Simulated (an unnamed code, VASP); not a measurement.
## One calculation of Hf, two programs

```
Hf
1.0
     5.24322    0.00000    0.00000
    -2.62161    4.54076    0.00000
     0.00000    0.00000    8.66548
Hf
4
Direct
  0.33333 0.66667 0.06293
  0.66667 0.33333 0.56293
  0.33333 0.66667 0.43707
  0.66667 0.33333 0.93707
```

Alike in both runs: task relaxation of cell and atoms; functional PBE; k mesh 9 × 9 × 6; occupations gaussian, width 0.1 eV; no spin polarisation.

|  | VASP | unnamed code |
| --- | --- | --- |
| version | VASP 6.6.1 | unnamed code |
| potentials or method | VASP PAW PBE potentials, release 64 (Hf_pv), cutoff 600 eV | scalar-relativistic, plane waves, PAW |
| valence electrons in the cell | 40 | 104 |

```csv
,VASP,unnamed code,unnamed code less VASP
"gap on the k mesh at the Fermi level, each at its own relaxed structure (eV)",none,none,-
relaxed volume (Å³/atom),31.01,31.20,+0.196
relaxed cell length with the largest relative difference (Å),5.077,5.088,+0.0109
```

A gap of «none» marks a metal or a gap that the smearing closes. VASP's potentials hold 40 valence electrons a cell and the unnamed code's 104, so a difference there can come from the potentials and not from the codes.

Neither program's run includes spin-orbit coupling. Noted on VASP's run: the volume moved by over 15 %.

Run times:

|  | VASP | unnamed code |
| --- | --- | --- |
| wall time | not given | 5.2 min |
| run on | 1 core | 1 thread |
| processor | AMD EPYC 9R45 (Zen 5) | Intel Xeon 6975P-C (Granite Rapids) |
| launch command | `mpirun -np 1 vasp_std > vasp.out` | `dft run input.yaml --threads 1 --pin off --max-ram 2560MiB --backend cpu --events-out ev --progress --plain --runs-dir out` |

Each run was timed once on a host shared with other jobs, which can slow it. The unnamed code's time covers its whole relaxation, of 12 steps. The unnamed code was a development build.
